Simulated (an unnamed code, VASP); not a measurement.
# One calculation of Si2W, two programs

File INCAR:

```
SYSTEM = Si2W
PREC = Accurate
ENCUT = 520
EDIFF = 1E-6
ISMEAR = 0
SIGMA = 0.15
LREAL = .False.
LASPH = .True.
NELM = 80
ALGO = Normal
ISIF = 2
LWAVE = .False.
LCHARG = .False.
GGA = PE
NBANDS = 18
```

The input KPOINTS:

```
Automatic mesh
0
Gamma
  18 18 18
  0 0 0
```

Contents of POSCAR:

```
Si2W
1.0
   -1.5506421854      1.5506421854      4.2650413310
    1.5506421854     -1.5506421854      4.2650413310
    1.5506421854      1.5506421854     -4.2650413310
Si W
2 1
Direct
    0.3345726944      0.3345726944      0.0000000000
    0.6654273056      0.6654273056      0.0000000000
    0.0000000000      0.0000000000      0.0000000000
```

Input for the unnamed code:

```yaml
crystal:
  lattice:
    - [-1.5506421854, 1.5506421854, 4.265041331]
    - [1.5506421854, -1.5506421854, 4.265041331]
    - [1.5506421854, 1.5506421854, -4.265041331]
  atoms:
    - { symbol: Si, position: [0.3345726944, 0.3345726944, 0.0] }
    - { symbol: Si, position: [0.6654273056, 0.6654273056, 0.0] }
    - { symbol: W, position: [0.0, 0.0, 0.0] }
basis:
  ecutwfc: 420
kpoints:
  mp_grid: { grid: [18, 18, 18] }
hamiltonian:
  xc: pbe
  pseudopotentials: { kind: paw, paw: { folder: soft_1 } }
scf:
  occupations: { method: gaussian, width: 0.15 }
output:
  forces: true
  stress: true
  eigenvalues: true
```

Alike in both runs: task single point; functional PBE; k mesh 18 × 18 × 18; occupations gaussian, width 0.15 eV; no spin polarisation.

|  | VASP | unnamed code |
| --- | --- | --- |
| version | VASP 6.6.1 | unnamed code |
| potentials or method | VASP PAW PBE potentials, release 64 (Si, W_sv) | scalar-relativistic, plane waves, PAW |
| plane-wave cutoff (eV) | 520 | 420 |
| valence electrons in the cell | 22 | 22 |

The unnamed code gave:

| Property | Result |
| --- | --- |
| gap on the k mesh at the Fermi level (eV) | none |
| pressure (GPa) | 1.0 |
| traceless stress, the component that is largest in VASP (GPa) | -25.25 |
| rms of the force components (eV/Å) | 0.054 |

Question: What did VASP give for the same quantities?

Answer: gap on the k mesh at the Fermi level (eV): none; pressure (GPa): 1.1; traceless stress, the component that is largest in VASP (GPa): -25.31; rms of the force components (eV/Å): 0.051.

Atom by atom the forces differ by 0.003 eV/Å (rms over components). A gap of «none» marks a metal or a gap that the smearing closes.

Spin-orbit coupling is off throughout.

Cost of the runs:

|  | unnamed code | VASP |
| --- | --- | --- |
| wall time | 13 s | not given |
| run on | 2 threads | 1 core |
| processor | Arm Neoverse N1 | Intel Xeon Platinum 8488C (Sapphire Rapids) |
| launch command | `dft run input.yaml --threads 2 --pin off --max-ram 4096MiB --backend cpu --events-out ev --progress --plain --runs-dir out` | `mpirun -np 1 vasp_std > vasp.out` |

Each run was timed once on a shared host, so it is rough. A time includes anything else that the run computed. The unnamed code was a development build.
